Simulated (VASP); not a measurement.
Wanted: the native input for a VASP 6.6.1 run.

- Task: single point
- Functional: PBE
- Potentials or basis: VASP PAW PBE potentials, release 64 (W_sv)
- Cutoff: 500 eV
- k mesh: 18 × 18 × 18
- Occupations: gaussian, width 0.1 eV
- Spin: no spin polarisation
- Dipole correction: no
- Further INCAR settings: ALGO = Normal; EDIFF = 1e-06; NBANDS = 13

The structure of W lies in POSCAR:

```
W
1.0
   -1.5918580608      1.5918580608      1.5918580608
    1.5918580608     -1.5918580608      1.5918580608
    1.5918580608      1.5918580608     -1.5918580608
W
1
Direct
    0.0000000000      0.0000000000      0.0000000000
```

One way to write it, as run:

INCAR

```
PREC     = Accurate       # precision mode
ENCUT    = 500            # plane-wave cutoff, eV
EDIFF    = 1E-6           # SCF threshold, eV
ISMEAR   = 0              # smearing method
SIGMA    = 0.1            # smearing width, eV
LREAL    = False          # projectors in reciprocal space
LASPH    = True           # aspherical terms in the spheres
NELM     = 120            # most SCF steps
ALGO     = Normal         # electronic algorithm
ISIF     = 2              # what is computed and relaxed
LWAVE    = False          # write WAVECAR
LCHARG   = True           # write CHGCAR
GGA      = PE             # functional
LELF     = True           # ELF
LVHAR    = True         
NBANDS   = 13             # bands
GGA_COMPAT= False
```

KPOINTS

```
regular mesh
0
Gamma
  18 18 18
```

Potentials or basis: VASP PAW PBE potentials, release 64 (W_sv).

The run is started by

```bash
$ cat potpaw_PBE.64/W_sv/POTCAR > POTCAR
$ mpirun -np 1 vasp_std > vasp.out
```

Results of the run:

The pressure is 0.4 GPa and the band gap on the k mesh is zero (bands 7 and 8 overlap by 6.24 eV).

Caveat: spin-orbit coupling is left out, which moves the levels of the heavy elements.

Wall time 43 s on 1 thread of Intel Xeon 8481C, with other jobs on the host, peak memory 0.15 GiB.
